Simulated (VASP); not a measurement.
# Si24Au (a cell with a defect) in VASP: single point with HSE06

Aim: the single point of Si24Au (a cell with a defect) with HSE06.

All numbers are computed with VASP 6.6.1; they aren't measurements. Logs are shortened: lines on timing, memory, paths and dates and some standing lists are left out, and cuts for length are marked.

**1. The cell of the first run**

The cell holds a defect, 25 atoms: a = 7.683 Å, b = 7.683 Å, c = 11.525 Å, α = 60.00°, β = 60.00°, γ = 60.00°.

**2. Single point, HSE06, collinear spin**

The input, POSCAR:

```
Si24Au
1.0
    0.0000000000      5.4327900000      5.4327900000
    5.4327900000      0.0000000000      5.4327900000
    8.1491840000      8.1491840000      0.0000000000
Si Au
24 1
Direct
    0.9796690000      0.9933120000      0.0098670000
    0.9894100000      0.9626200000      0.6745190000
    0.4952330000      0.5086570000      0.3347880000
    0.1142580000      0.1216230000      0.0851810000
    0.1200340000      0.0964850000      0.7649710000
    0.6239100000      0.6351110000      0.4154480000
    0.9567680000      0.0207890000      0.3290150000
    0.5075480000      0.4962140000      0.0008580000
    0.5287400000      0.4899270000      0.6645640000
    0.1058910000      0.0986600000      0.4214730000
    0.6252680000      0.6254880000      0.0869100000
    0.6362980000      0.6257920000      0.7544400000
    0.9991660000      0.4935810000      0.0079150000
    0.4756480000      0.0000120000      0.3342980000
    0.0073680000      0.5144150000      0.6762510000
    0.1378570000      0.6229680000      0.0781850000
    0.5858360000      0.1346580000      0.4236400000
    0.1569270000      0.6043040000      0.7636990000
    0.4884370000      0.9981500000      0.0020360000
    0.9934090000      0.5566930000      0.3190590000
    0.4909260000      0.9932980000      0.6721460000
    0.6093490000      0.1244100000      0.0879560000
    0.1288500000      0.6634910000      0.4211420000
    0.6219000000      0.1154940000      0.7539690000
    0.0524540000      0.3178150000      0.5399540000
```

The input, INCAR.step1:

```
SYSTEM = Si24Au
ALGO = Normal
EDIFF = 1E-5
ENCUT = 400
GGA = PE
GGA_COMPAT = .FALSE.
ISIF = 2
ISMEAR = -1
ISPIN = 2
ISYM = 0
LASPH = .TRUE.
LCHARG = .FALSE.
LMAXMIX = 4
LORBIT = 11
LREAL = .FALSE.
LWAVE = .TRUE.
MAGMOM = 0 0.1 0 0 0.1 0 0 0 0.1 0.1 0 0.1 0 0 0.1 0 0 0 0 0.1 0 0 0.1 0.1 0.1
NBANDS = 76
NELM = 200
PREC = Accurate
SIGMA = 0.05
```

The input, INCAR.step2:

```
SYSTEM = Si24Au
ALGO = Normal
EDIFF = 1E-6
ENCUT = 400
GGA = PE
GGA_COMPAT = .FALSE.
HFSCREEN = 0.2079
ISIF = 2
ISMEAR = -1
ISPIN = 2
ISTART = 1
ISYM = 0
LASPH = .TRUE.
LCHARG = .FALSE.
LHFCALC = .TRUE.
LMAXMIX = 4
LORBIT = 11
LREAL = .FALSE.
LWAVE = .FALSE.
MAGMOM = 0 0.1 0 0 0.1 0 0 0 0.1 0.1 0 0.1 0 0 0.1 0 0 0 0 0.1 0 0 0.1 0.1 0.1
NBANDS = 76
NELM = 200
PREC = Accurate
PRECFOCK = Fast
SIGMA = 0.05
```

The input, KPOINTS:

```
Automatic mesh
0
Gamma
  1 1 1
  0.25 0.25 0.25
```

Potentials or basis: VASP PAW PBE potentials, release 64 (Si, Au).

On the command line:

```
> cat potpaw_PBE.64/Si/POTCAR potpaw_PBE.64/Au/POTCAR > POTCAR
> cp INCAR.step1 INCAR
> mpirun -np 1 vasp_std > vasp.out
> cp INCAR.step2 INCAR
> mpirun -np 1 vasp_std > vasp.out
```

OUTCAR:

```text
SYSTEM = Si24Au
   EDIFF = 1E-6
   ENCUT = 400
   GGA = PE
   HFSCREEN = 0.2079
   ISIF = 2
   ISMEAR = -1
   ISPIN = 2
   ISTART = 1
   ISYM = 0
   LASPH = .TRUE.
   LHFCALC = .TRUE.
   LORBIT = 11
   LREAL = .FALSE.
   NELM = 200
   PREC = Accurate
   PRECFOCK = Fast

 ion  position               nearest neighbor table
   1  0.980  0.993  0.010-   5 2.31  22 2.32  16 2.33   4 2.36
   2  0.989  0.963  0.675-  18 2.29  24 2.32  10 2.38   5 2.51  25 2.53
   3  0.495  0.509  0.335-  23 2.32  11 2.33  17 2.36   6 2.36
   4  0.114  0.122  0.085-   7 2.31  13 2.34  19 2.35   1 2.36
   5  0.120  0.096  0.765-   1 2.31  21 2.33  25 2.44   2 2.51  15 2.63
   6  0.624  0.635  0.415-  14 2.30  20 2.34   9 2.35   3 2.36
   7  0.957  0.021  0.329-  23 2.30   4 2.31  10 2.31  17 2.33
   8  0.508  0.496  0.001-  16 2.32  12 2.32  22 2.34  11 2.36
   9  0.529  0.490  0.665-  18 2.34   6 2.35  24 2.36  12 2.38  25 3.29
  10  0.106  0.099  0.421-   7 2.31  14 2.33   2 2.38  25 2.43  20 2.89
  11  0.625  0.625  0.087-   3 2.33  19 2.34  13 2.35   8 2.36
  12  0.636  0.626  0.754-  21 2.31   8 2.32  15 2.33   9 2.38
  13  0.999  0.494  0.008-  18 2.31   4 2.34  11 2.35  16 2.35
  14  0.476  0.000  0.334-   6 2.30  22 2.32  10 2.33  17 2.38
  15  0.007  0.514  0.676-  12 2.33  18 2.34  23 2.41  25 2.48   5 2.63
  16  0.138  0.623  0.078-  20 2.30   8 2.32   1 2.33  13 2.35
  17  0.586  0.135  0.424-   7 2.33  21 2.35   3 2.36  14 2.38  25 3.35
  18  0.157  0.604  0.764-   2 2.29  13 2.31  15 2.34   9 2.34
  19  0.488  0.998  0.002-  24 2.34  11 2.34   4 2.35  22 2.36
  20  0.993  0.557  0.319-  16 2.30   6 2.34  25 2.39  23 2.49  10 2.89
  21  0.491  0.993  0.672-  12 2.31   5 2.33  17 2.35  24 2.36
  22  0.609  0.124  0.088-  14 2.32   1 2.32   8 2.34  19 2.36
  23  0.129  0.663  0.421-   7 2.30   3 2.32  15 2.41  20 2.49  25 2.53
  24  0.622  0.115  0.754-   2 2.32  19 2.34  21 2.36   9 2.36
  25  0.052  0.318  0.540-  20 2.39  10 2.43   5 2.44  15 2.48  23 2.53   2 2.53   9 3.29  17 3.35

IMPORTANT INFORMATION: All symmetrisations will be switched off!
NOSYMM: (Re-)initialisation of all symmetry stuff for point group C_1.

----------------------------------------------------------------------------------------

                                     Primitive cell

  volume of cell :     481.0497

  direct lattice vectors                    reciprocal lattice vectors
     0.000000000  5.432790000  5.432790000    -0.092033743  0.092033743  0.092033743
     5.432790000  0.000000000  5.432790000     0.092033743 -0.092033743  0.092033743
     8.149184000  8.149184000  0.000000000     0.061355836  0.061355836 -0.061355836

  length of vectors
     7.683125300  7.683125300 11.524686535     0.159407119  0.159407119  0.106271426

  position of ions in fractional coordinates (direct lattice)
     0.979669000  0.993312000  0.009867000
     0.989410000  0.962620000  0.674519000
     0.495233000  0.508657000  0.334788000
     0.114258000  0.121623000  0.085181000
     0.120034000  0.096485000  0.764971000
     0.623910000  0.635111000  0.415448000
[... 17 lines left out ...]
     0.621900000  0.115494000  0.753969000
     0.052454000  0.317815000  0.539954000

  ion indices of the primitive-cell ions
   primitive index   ion index
                 1           1
                 2           2
                 3           3
                 4           4
                 5           5
                 6           6
[... 17 lines left out ...]
                24          24
                25          25

----------------------------------------------------------------------------------------

 KPOINTS: Automatic mesh

Automatic generation of k-mesh.
 Grid dimensions read from file:
 generate k-points for:    1    1    1

 Generating k-lattice:

  Cartesian coordinates                     Fractional coordinates (reciprocal lattice)
    -0.092033743  0.092033743  0.092033743     1.000000000  0.000000000  0.000000000
     0.092033743 -0.092033743  0.092033743     0.000000000  1.000000000  0.000000000
     0.061355836  0.061355836 -0.061355836     0.000000000  0.000000000  1.000000000

  Length of vectors
     0.159407119  0.159407119  0.106271426

  Shift w.r.t. Gamma in fractional coordinates (k-lattice)
     0.250000000  0.250000000  0.250000000

 Subroutine IBZKPT returns following result:
 ===========================================

 Found      1 irreducible k-points:

 Following reciprocal coordinates:
            Coordinates               Weight
  0.250000  0.250000  0.250000      2.000000
   k-points           NKPTS =      1   k-points in BZ     NKDIM =      2   number of bands    NBANDS=     76
   number of dos      NEDOS =    301   number of ions     NIONS =     25
   total plane-waves  NPLWV = 200000
   dimension x,y,z NGX =    50 NGY =   50 NGZ =   80
   dimension x,y,z NGXF=   100 NGYF=  100 NGZF=  160
   ions per type =              24   1
   NGX,Y,Z   is equivalent  to a cutoff of  10.82, 10.82, 11.54 a.u.
   NGXF,Y,Z  is equivalent  to a cutoff of  21.64, 21.64, 23.08 a.u.
 SYSTEM =  Si24Au
   PREC   = accura    normal or accurate (medium, high low for compatibility)
   ISTART =      1    job   : 0-new  1-cont  2-samecut
   ICHARG =      0    charge: 1-file 2-atom 10-const
   ISPIN  =      2    spin polarized calculation?
   LNONCOLLINEAR =      F non collinear calculations
   LSORBIT =      F    spin-orbit coupling
   LASPH  =      T    aspherical Exc in radial PAW
   ENCUT  =  400.0 eV  29.40 Ry    5.42 a.u.  12.53 12.53 18.79*2*pi/ulx,y,z
   NELM   =    200;   NELMIN=  2; NELMDL=  0     # of ELM steps
   EDIFF  = 0.1E-05   stopping-criterion for ELM
   LREAL  =      F    real-space projection
   EDIFFG = 0.1E-04   stopping-criterion for IOM
   NSW    =      0    number of steps for IOM
   IBRION =     -1    ionic relax: 0-MD 1-quasi-New 2-CG
   NFREE  =      0    steps in history (QN), initial steepest desc. (CG)
   ISIF   =      2    stress and relaxation
   ISYM   =      0    0-nonsym 1-usesym 2-fastsym
   POTIM  = 0.5000    time-step for ionic-motion
   TEBEG  =    0.0;   TEEND  =   0.0 temperature during run
   PSTRESS=    0.0 pullay stress
   NELECT =     107.0000    total number of electrons
   NUPDOWN=      -1.0000    fix difference up-down
   EMIN   =  10.00;   EMAX   =-10.00  energy-range for DOS
   EFERMI =   0.00;   METHOD = LEGACY
   ISMEAR =    -1;   SIGMA  =   0.05  broadening in eV -4-tet -1-fermi 0-gaus
   EFERMI_NEDOS =   21; number of points for ismear=-14 and -15
   IALGO  =     38    algorithm
   IMIX   =      1    mixing-type and parameters
     AMIX     =   0.40;   BMIX     =  1.00
     AMIX_MAG =   1.60;   BMIX_MAG =  1.00
  volume/ion in A,a.u.               =      19.24       129.85
  Fermi-wavevector in a.u.,A,eV,Ry     =   0.991911  1.874440 13.386605  0.983888
  Thomas-Fermi vector in A             =   2.123686
   LORBIT       =     11    0 simple, 1 ext, 2 COOP (PROOUT), +10 PAW based schemes
   GGA     = PE    functional components
   LHFCALC =     T    Hartree Fock is set to
   PRECFOCK=fast      Normal, Fast or Accurate (Low or Medium for compatibility)
   ENCUT4O =  -1.0   cutoff for four orbital integrals eV
   NKREDX  =     1    reduce k-point grid by
   NKREDY  =     1    reduce k-point grid by
   NKREDZ  =     1    reduce k-point grid by
   AEXX    =    0.2500 exact exchange contribution
   HFSCREEN=    0.2079 screening length (either q_TF or 0.3 A-1)
   HFSCREENC=   0.2079 screening length for correlation (either q_TF or 0.3 A-1)
   ENCUTFOCK=  -1.0 apply spherical cutoff to Coloumb kernel
   IVDW    =     0    specifies the selected vdW correction
   LEPSILON=     F    determine dielectric tensor
   LRPA    =     F    only Hartree local field effects (RPA)
 spin polarized calculation
  energy-cutoff  :      400.00
  volume of cell :      481.05
 maximum number of plane-waves:      8768
 NGX is ok and might be reduce to    50

 number of electron     107.0000000 magnetization       0.9907147

 Free energy of the ion-electron system (eV)
  ---------------------------------------------------
  ext. energy  EPLUGINS =         0.00000000
  ---------------------------------------------------
  free energy    TOTEN  =      -147.77684043 eV

  energy without entropy =     -147.77289234  energy(sigma->0) =     -147.77486639

 E-fermi :   6.9884     XC(G=0):  -8.0570

 val. band max:        6.7373594521   @ k =   0.2500   0.2500   0.2500
 cond. band min:       7.2394801149   @ k =   0.2500   0.2500   0.2500
 fundamental gap:      0.5021206628
 Fermi energy:         6.9884196278

 spin component 1

 k-point     1 :       0.2500    0.2500    0.2500
  band No.  band energies     occupation
      1      -7.4506      1.00000
      2      -5.9745      1.00000
      3      -5.8869      1.00000
      4      -5.7574      1.00000
      5      -5.1002      1.00000
      6      -5.0047      1.00000
[... 57 lines left out ...]
     64       8.9329      0.00000
     65       9.0473      0.00000
 Fermi energy:         6.9884196278

 spin component 2

 k-point     1 :       0.2500    0.2500    0.2500
  band No.  band energies     occupation
      1      -7.3914      1.00000
      2      -5.9252      1.00000
      3      -5.8340      1.00000
      4      -5.6957      1.00000
      5      -5.0628      1.00000
      6      -4.9631      1.00000
[... 57 lines left out ...]
     64       9.0254      0.00000
     65       9.1335      0.00000
 [bands above 65 left out]

------------------------ aborting loop because EDIFF is reached ----------------------------------------

  FORCE on cell =-STRESS in cart. coord.  units (eV):
  Direction    XX          YY          ZZ          XY          YZ          ZX
  --------------------------------------------------------------------------------------
  -------------------------------------------------------------------------------------
  Total       17.8657937     17.0647730     -2.6647559    -21.2136988      1.9416371      3.7763580
  in kB       59.5035589     56.8356908     -8.8751982    -70.6540440      6.4667888     12.5774843
  external PRESSURE =      35.8213505 kB  Pullay stress =       0.0000000 kB

 VOLUME and BASIS-vectors are now :
 -----------------------------------------------------------------------------
  energy-cutoff  :      400.00
  volume of cell :      481.05
      direct lattice vectors                 reciprocal lattice vectors
     0.000000000  5.432790000  5.432790000    -0.092033743  0.092033743  0.092033743
     5.432790000  0.000000000  5.432790000     0.092033743 -0.092033743  0.092033743
     8.149184000  8.149184000  0.000000000     0.061355836  0.061355836 -0.061355836

 POSITION                                       TOTAL-FORCE (eV/Angst)
 -----------------------------------------------------------------------------------
      5.47686      5.40274     10.71879        -0.052518      0.007516      0.033663
     10.72649     10.87204     10.60497         0.005913      0.055961     -0.004729
      5.49168      5.41875      5.45392         0.024422      0.018587     -0.021063
      1.35491      1.31490      1.28149         0.027779     -0.032186      0.018068
      6.75807      6.88601      1.17630         0.013723     -0.007278      0.099467
      6.83599      6.77513      6.84000        -0.014210     -0.006632      0.076653
[... 17 lines left out ...]
      6.77169      9.52288      4.00611        -0.014815     -0.022524      0.025371
      6.12681      4.68516      2.01159        -0.043659     -0.046862      0.006723
 -----------------------------------------------------------------------------------
    total drift:                               -0.000086      0.000029      0.000189

  FREE ENERGIE OF THE ION-ELECTRON SYSTEM (eV)
  ---------------------------------------------------
  free  energy   TOTEN  =      -147.7768404316 eV

  energy  without entropy=     -147.7728923399  energy(sigma->0) =     -147.77486639

 total charge

# of ion       s       p       d       tot
------------------------------------------
    1        0.759   0.965   0.000   1.724
    2        0.751   0.958   0.000   1.710
    3        0.756   0.963   0.000   1.720
    4        0.753   0.979   0.000   1.733
    5        0.771   0.934   0.000   1.705
    6        0.759   0.970   0.000   1.729
[... 17 lines left out ...]
   24        0.756   0.964   0.000   1.720
   25        0.758   0.543   8.784  10.085
--------------------------------------------------
tot         18.999  23.650   8.784  51.433

 magnetization (x)

# of ion       s       p       d       tot
------------------------------------------
    1        0.003   0.003   0.000   0.006
    2        0.003   0.005   0.000   0.008
    3        0.002   0.001   0.000   0.003
    4        0.001   0.001   0.000   0.002
    5        0.004   0.002   0.000   0.007
    6        0.003   0.002   0.000   0.005
[... 17 lines left out ...]
   24        0.002   0.000   0.000   0.002
   25        0.001   0.032  -0.008   0.025
--------------------------------------------------
tot          0.092   0.106  -0.008   0.189
```

Run time: 20 min. Hardware: 1 thread of Intel Xeon 8259CL, shared host; peak memory 0.78 GiB.

What came out:

```yaml
Free_energy: -147.7768 eV
Pressure: 3.6 GPa
Largest_force: 0.169 eV/Å
Net_moment: 0.99 μB per cell
Site_moments: Si +0.01, +0.00 (each value once); Au +0.03 μB
Valence_electrons_inside_the_program's_atomic_spheres: Si 1.72, 1.71, 1.73, 1.74, 1.70 (each value once); Au 10.09
```

Forces in eV/Å, atoms in the order of the input:
```
Si  -0.053  0.008  0.034
Si   0.006  0.056 -0.005
Si   0.024  0.019 -0.021
Si   0.028 -0.032  0.018
Si   0.014 -0.007  0.099
Si  -0.014 -0.007  0.077
Si   0.007  0.168  0.017
Si   0.019 -0.005 -0.031
Si   0.052 -0.010 -0.061
Si   0.006  0.035  0.082
Si  -0.026 -0.011  0.010
Si  -0.042 -0.007  0.057
Si  -0.024  0.031 -0.007
Si   0.035  0.026 -0.077
Si  -0.001 -0.003 -0.091
Si   0.072  0.001 -0.022
Si  -0.042  0.010  0.065
Si   0.006 -0.153 -0.020
Si   0.018  0.019 -0.017
Si   0.012  0.046 -0.126
Si   0.016  0.013 -0.059
Si  -0.009 -0.012  0.030
Si  -0.046 -0.114  0.015
Si  -0.015 -0.023  0.025
Au  -0.044 -0.047  0.007
```

Stress tensor (GPa, compression positive):
```
 5.95 -7.07  1.26
-7.07  5.68  0.65
 1.26  0.65 -0.89
```

Caveat: the k points lie up to 1.00 Å⁻¹ apart, too coarse for converged energies, forces and pressures; the PAW data sets were made with another functional, which shifts forces and pressure a little; spin-orbit coupling is left out, which moves the levels of the heavy elements.
